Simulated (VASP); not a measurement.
# ZnO in VASP: further runs, part 2 of 2

VASP 6.6.1.

### 3 Single point, PBE+D3(BJ) (layers slid over each other)

INCAR reads:

```
SYSTEM = ZnO
PREC     = Accurate       ! precision mode
ENCUT    = 520            ! plane-wave cutoff, eV
EDIFF    = 1E-6           ! SCF threshold, eV
ISMEAR   = 0              ! smearing method
SIGMA    = 0.05           ! smearing width, eV
LREAL    = .FALSE.        ! projectors in reciprocal space
LASPH    = .TRUE.         ! aspherical terms in the spheres
NELM     = 120            ! most SCF steps
ALGO     = Normal         ! electronic algorithm
ISIF     = 2              ! what is computed and relaxed
LWAVE    = .FALSE.        ! write WAVECAR
LCHARG   = .FALSE.        ! write CHGCAR
LDIPOL   = .TRUE.       
IDIPOL   = 3            
DIPOL    = 0.5 0.5 0.372
GGA      = PE             ! functional
IVDW     = 12             ! dispersion correction
NBANDS   = 26             ! bands
GGA_COMPAT= .FALSE.      
NELMDL   = -8
```

KPOINTS reads:

```
Automatic mesh
0
G
  9 9 1
  0 0 0
```

POSCAR reads:

```
ZnO
1.0
    3.2707358126      0.0000000000      0.0000000000
   -1.6353679063      2.8325403027      0.0000000000
    0.0000000000      0.0000000000     17.5000000000
Zn O
2 2
Direct
    0.3333333333      0.6666666667      0.2571428571
    1.0000000000      0.0000000000      0.4868571429
    0.6666666667      0.3333333333      0.2571428571
    1.3333333333     -0.3333333333      0.4868571429
```

Potentials or basis: VASP PAW PBE potentials, release 64 (Zn, O).

Command:

```console
cat potpaw_PBE.64/Zn/POTCAR potpaw_PBE.64/O/POTCAR > POTCAR
mpirun -np 1 vasp_std > vasp.out
```

OUTCAR:

```text
SYSTEM = ZnO
   PREC = Accurate
   ENCUT = 520
   EDIFF = 1E-6
   ISMEAR = 0
   LREAL = .FALSE.
   LASPH = .TRUE.
   NELM = 120
   ISIF = 2
   GGA = PE
   IVDW = 12
   NELMDL = -8
 IVDW          = 12

 ion  position               nearest neighbor table
   1  0.333  0.667  0.257-   3 1.89   3 1.89   3 1.89
   2  0.000  0.000  0.487-   4 1.89   4 1.89   4 1.89
   3  0.667  0.333  0.257-   1 1.89   1 1.89   1 1.89
   4  0.333  0.667  0.487-   2 1.89   2 1.89   2 1.89

[... 541 lines left out ...]
  Direction    XX          YY          ZZ          XY          YZ          ZX
  --------------------------------------------------------------------------------------
  -------------------------------------------------------------------------------------
  Total       0.48065     0.48065    -0.45929    -0.00000     0.00000     0.00000
  in kB       4.74982     4.74982    -4.53879    -0.00000     0.00000     0.00000
  external pressure =        1.65 kB  Pullay stress =        0.00 kB

 VOLUME and BASIS-vectors are now :
 -----------------------------------------------------------------------------
  energy-cutoff  :      520.00
  volume of cell :      162.13
      direct lattice vectors                 reciprocal lattice vectors
     3.270735813  0.000000000  0.000000000     0.305741600  0.176519995  0.000000000
    -1.635367906  2.832540303  0.000000000     0.000000000  0.353039990  0.000000000
     0.000000000  0.000000000 17.500000000     0.000000000  0.000000000  0.057142857

 POSITION                                       TOTAL-FORCE (eV/Angst)
 -----------------------------------------------------------------------------------
     -0.00000      1.88836      4.50000        -0.000000      0.000000      0.091052
      0.00000      0.00000      8.52000         0.000000      0.000000     -0.083079
      1.63537      0.94418      4.50000        -0.000000     -0.000000      0.011319
     -0.00000      1.88836      8.52000         0.000000     -0.000000     -0.019292
 -----------------------------------------------------------------------------------
    total drift:                                0.000011     -0.000005     -0.001450

  FREE ENERGIE OF THE ION-ELECTRON SYSTEM (eV)
  ---------------------------------------------------
  free  energy   TOTEN  =       -17.4020966073 eV

  energy  without entropy=      -17.4020966073  energy(sigma->0) =      -17.40209661

 vacuum level on the upper side and lower side of the slab         1.702         1.753
```

stdout:

```text
POSCAR found type information on POSCAR ZnO
 POSCAR found :  2 types and       4 ions
 scaLAPACK will be used
 LDA part: xc-table for (Slater+PW92), standard interpolation
 POSCAR, INCAR and KPOINTS ok, starting setup
 FFT: planning ... GRIDC
 FFT: planning ... GRID_SOFT
 FFT: planning ... GRID
 WAVECAR not read
 entering main loop
```

It took 2 min on 1 thread of Intel Xeon 8259CL, shared host; peak memory 0.29 GiB.

Results:

- Free energy: -17.4021 eV
- Largest force: 0.091 eV/Å
- Band gap on the k mesh: 1.31 eV
- Dispersion energy per atom: -0.107 eV

Forces in eV/Å, atoms in the order of the input:
```
Zn   0.000  0.000  0.091
Zn   0.000  0.000 -0.083
O    0.000  0.000  0.011
O    0.000  0.000 -0.019
```

Levels at points of the mesh, in eV from the valence-band top:
```
           k point  band 16  band 17  band 18  band 19  band 20  band 21
(0.00, 0.00, 0.00)    -0.05     0.00     0.00     1.31     2.13     4.47
```

Caveat: the cell differs from its parent crystal (layers slid over each other).

### 4 Single point, PBE+D3(BJ) (layers slid over each other)

INCAR reads:

```
  PREC = Accurate
  ENCUT = 520
  EDIFF = 1E-6
  ISMEAR = 0
  SIGMA = 0.05
  LREAL = F
  LASPH = T
  NELM = 120
  ALGO = Normal
  ISIF = 2
  LWAVE = F
  LCHARG = T
  LDIPOL = T
  IDIPOL = 3
  DIPOL = 0.5 0.5 0.391
  GGA = PE
  IVDW = 12
  LELF = T
  LVHAR = T
  LVACPOTAV = T
  NBANDS = 26
  GGA_COMPAT = F
  NELMDL = -8
```

KPOINTS reads:

```
Automatic mesh
0
Gamma
  9 9 1
```

POSCAR reads:

```
ZnO
1.0
    3.2707358126      0.0000000000      0.0000000000
   -1.6353679063      2.8325403027      0.0000000000
    0.0000000000      0.0000000000     17.5000000000
Zn O
2 2
Direct
    0.3333333333      0.6666666667      0.2571428571
    1.0000000000      0.0000000000      0.5257142857
    0.6666666667      0.3333333333      0.2571428571
    1.3333333333     -0.3333333333      0.5257142857
```

Command:

```console
cat potpaw_PBE.64/Zn/POTCAR potpaw_PBE.64/O/POTCAR > POTCAR
mpirun -np 1 vasp_std > vasp.out
```

Run time: 2.2 min. Hardware: 1 thread of Intel Xeon 8259CL, shared host; peak memory 0.29 GiB.

It converged, with:

```yaml
Free_energy: -17.3498 eV
Largest_force: 0.048 eV/Å
Band_gap_on_the_k_mesh: 1.42 eV
Dispersion_energy_per_atom: -0.097 eV
```

Forces in eV/Å, atoms in the order of the input:
```
Zn   0.000  0.000  0.048
Zn   0.000  0.000 -0.047
O    0.000  0.000  0.009
O    0.000  0.000 -0.010
```

Levels at points of the mesh, in eV from the valence-band top:
```csv
k point,band 14,band 15,band 16,band 17,band 18,band 19,band 20,band 21,band 22,band 23
"(0.00, 0.00, 0.00)",-2.49,-0.01,-0.01,0.00,0.00,1.42,1.96,4.39,5.07,5.48
```

Caveat: the cell differs from its parent crystal (layers slid over each other).

### 5 Single point, PBE+D3(BJ) (layers slid over each other)

INCAR reads:

```
PREC     = Accurate       # precision mode
ENCUT    = 520            # plane-wave cutoff, eV
EDIFF    = 1E-6           # SCF threshold, eV
ISMEAR   = 0              # smearing method
SIGMA    = 0.05           # smearing width, eV
LREAL    = False          # projectors in reciprocal space
LASPH    = True           # aspherical terms in the spheres
NELM     = 120            # most SCF steps
ALGO     = Normal         # electronic algorithm
ISIF     = 2              # what is computed and relaxed
LWAVE    = False          # write WAVECAR
LCHARG   = False          # write CHGCAR
LDIPOL   = True         
IDIPOL   = 3            
DIPOL    = 0.5 0.5 0.365
GGA      = PE             # functional
IVDW     = 12             # dispersion correction
NBANDS   = 26             # bands
GGA_COMPAT= False        
NELMDL   = -8
```

KPOINTS reads:

```
regular mesh
0
Gamma
  9 9 1
```

POSCAR reads:

```
ZnO
1.0
    3.2707358126      0.0000000000      0.0000000000
   -1.6353679063      2.8325403027      0.0000000000
    0.0000000000      0.0000000000     17.5000000000
Zn O
2 2
Direct
    0.3333333333      0.6666666667      0.2571428571
    1.0000000000      0.0000000000      0.4725714286
    0.6666666667      0.3333333333      0.2571428571
    1.3333333333     -0.3333333333      0.4725714286
```

Potentials or basis: VASP PAW PBE potentials, release 64 (Zn, O).

Command:

```console
cat potpaw_PBE.64/Zn/POTCAR potpaw_PBE.64/O/POTCAR > POTCAR
mpirun -np 1 vasp_std > vasp.out
```

OUTCAR:

```text
PREC = Accurate
   ENCUT = 520
   EDIFF = 1E-6
   ISMEAR = 0
   LREAL = False
   LASPH = True
   NELM = 120
   ISIF = 2
   GGA = PE
   IVDW = 12
   NELMDL = -8
 IVDW          = 12

 ion  position               nearest neighbor table
   1  0.333  0.667  0.257-   3 1.89   3 1.89   3 1.89
   2  0.000  0.000  0.473-   4 1.89   4 1.89   4 1.89
   3  0.667  0.333  0.257-   1 1.89   1 1.89   1 1.89
   4  0.333  0.667  0.473-   2 1.89   2 1.89   2 1.89

  LATTYP: Found a hexagonal cell.
 ALAT       =     3.2707358126
 C/A-ratio  =     5.3504779972

  Lattice vectors:

[... 537 lines left out ...]
  -------------------------------------------------------------------------------------
  Total       0.50554     0.50554    -0.51201    -0.00000    -0.00000     0.00000
  in kB       4.99577     4.99577    -5.05976    -0.00000    -0.00000     0.00000
  external pressure =        1.64 kB  Pullay stress =        0.00 kB

 VOLUME and BASIS-vectors are now :
 -----------------------------------------------------------------------------
  energy-cutoff  :      520.00
  volume of cell :      162.13
      direct lattice vectors                 reciprocal lattice vectors
     3.270735813  0.000000000  0.000000000     0.305741600  0.176519995  0.000000000
    -1.635367906  2.832540303  0.000000000     0.000000000  0.353039990  0.000000000
     0.000000000  0.000000000 17.500000000     0.000000000  0.000000000  0.057142857

 POSITION                                       TOTAL-FORCE (eV/Angst)
 -----------------------------------------------------------------------------------
     -0.00000      1.88836      4.50000         0.000000     -0.000000      0.115239
      0.00000      0.00000      8.27000         0.000000     -0.000000     -0.100994
      1.63537      0.94418      4.50000         0.000000      0.000000      0.008419
     -0.00000      1.88836      8.27000        -0.000000      0.000000     -0.022664
 -----------------------------------------------------------------------------------
    total drift:                                0.000011     -0.000005     -0.001484

  FREE ENERGIE OF THE ION-ELECTRON SYSTEM (eV)
  ---------------------------------------------------
  free  energy   TOTEN  =       -17.4301721826 eV

  energy  without entropy=      -17.4301721826  energy(sigma->0) =      -17.43017218

 vacuum level on the upper side and lower side of the slab         1.704         1.783
```

OSZICAR:

```text
N       E                     dE             d eps       ncg     rms          rms(c)
DAV:   1     0.284790756381E+03    0.28479E+03   -0.16519E+04   624   0.134E+03
DAV:   2     0.236679999594E+02   -0.26112E+03   -0.24539E+03   704   0.319E+02
DAV:   3    -0.199230608127E+02   -0.43591E+02   -0.43170E+02   688   0.135E+02
[... 17 lines left out ...]
DAV:  21    -0.169818106952E+02   -0.89679E-04   -0.51655E-06   606   0.106E-02    0.429E-03
DAV:  22    -0.169818458881E+02   -0.35193E-04   -0.19395E-06   538   0.111E-02    0.259E-03
DAV:  23    -0.169818533652E+02   -0.74771E-05   -0.81201E-07   504   0.950E-03    0.658E-04
DAV:  24    -0.169818566466E+02   -0.32813E-05   -0.32331E-07   478   0.624E-03    0.623E-04
DAV:  25    -0.169818569283E+02   -0.28177E-06   -0.77643E-08   506   0.413E-03
   1 F= -.17430172E+02 E0= -.17430172E+02  d E =-.590112E-19
```

It took 2.2 min on 1 thread of Intel Xeon 8259CL, shared host; peak memory 0.29 GiB.

Results:

```
Free energy                : -17.4302 eV
Largest force              : 0.115 eV/Å
Band gap on the k mesh     : 1.26 eV
Dispersion energy per atom : -0.112 eV
```

Forces in eV/Å, atoms in the order of the input:
```
Zn   0.000  0.000  0.115
Zn   0.000  0.000 -0.101
O    0.000  0.000  0.008
O    0.000  0.000 -0.023
```

Caveat: the cell differs from its parent crystal (layers slid over each other).

### 6 Summary

```tsv
cell	gap on the mesh (eV)	largest force (eV/Å)
as given, atomic positions A	1.21	0.15
as given, atomic positions B	1.31	0.09
as given, atomic positions C	1.42	0.05
as given, atomic positions D	1.26	0.12
```

Alike in all rows: task single point; level PBE+D3(BJ); potentials or basis VASP PAW PBE potentials, release 64 (Zn, O); no spin polarisation; k mesh 9 × 9 × 1; cutoff (eV) 520; smearing gaussian 0.05 eV.

Absolute energies hang on the potentials; compare differences alone.
